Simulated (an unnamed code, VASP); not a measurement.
Two plane-wave programs on WS2

```
W S
1.0
     3.11891   -0.00633    0.01125
    -1.56494    2.76672    0.01133
     0.05988    0.10425   17.09426
W S
1 2
Direct
  0.32635 0.67235 0.00032
  0.64815 0.32214 0.90757
  0.69217 0.33884 0.09211
```

Change from the starting cell: all atoms moved at random (sigma 0.06 Å a component), cell strained at random (sigma 0.01).

Alike in both runs: task single point; functional PBEsol; k mesh 12 × 12 × 2; occupations gaussian, width 0.05 eV; no spin polarisation.

```csv
,VASP,unnamed code
version,VASP 6.6.1,unnamed code
potentials or method,"VASP PAW PBE potentials, release 64 (W_sv, S)","scalar-relativistic, plane waves, PAW"
plane-wave cutoff (eV),500,420
valence electrons in the cell,26,26
```

VASP gave:

| Item | Value |
| --- | --- |
| gap on the k mesh at the Fermi level (eV) | 1.90 |
| least direct gap on the mesh (eV) | 1.91 |
| rms of the force components (eV/Å) | 0.646 |

Question: Which values does the unnamed code return?

Answer: gap on the k mesh at the Fermi level (eV): 1.90; least direct gap on the mesh (eV): 1.91; rms of the force components (eV/Å): 0.647.

VASP's potentials were made for PBE, not for PBEsol. Atom by atom the forces differ by 0.010 eV/Å (rms over components).

Neither program's run includes spin-orbit coupling.

How long it took:

|  | VASP | unnamed code |
| --- | --- | --- |
| wall time | not given | 71 s |
| run on | 1 core | 1 thread |
| processor | virtual AMD Turin | Intel Xeon at 2.5 GHz (Skylake/Cascade Lake) |
| launch command | `mpirun -np 1 vasp_std > vasp.out` | `dft run input.yaml --threads 1 --pin off --max-ram 2560MiB --backend cpu --events-out ev --progress --plain --runs-dir out` |

Each time is that of a single run on a host shared with other jobs, which can slow it. A run may also have computed things that aren't shown. The unnamed code was a development build. These times show the scale of the cost.
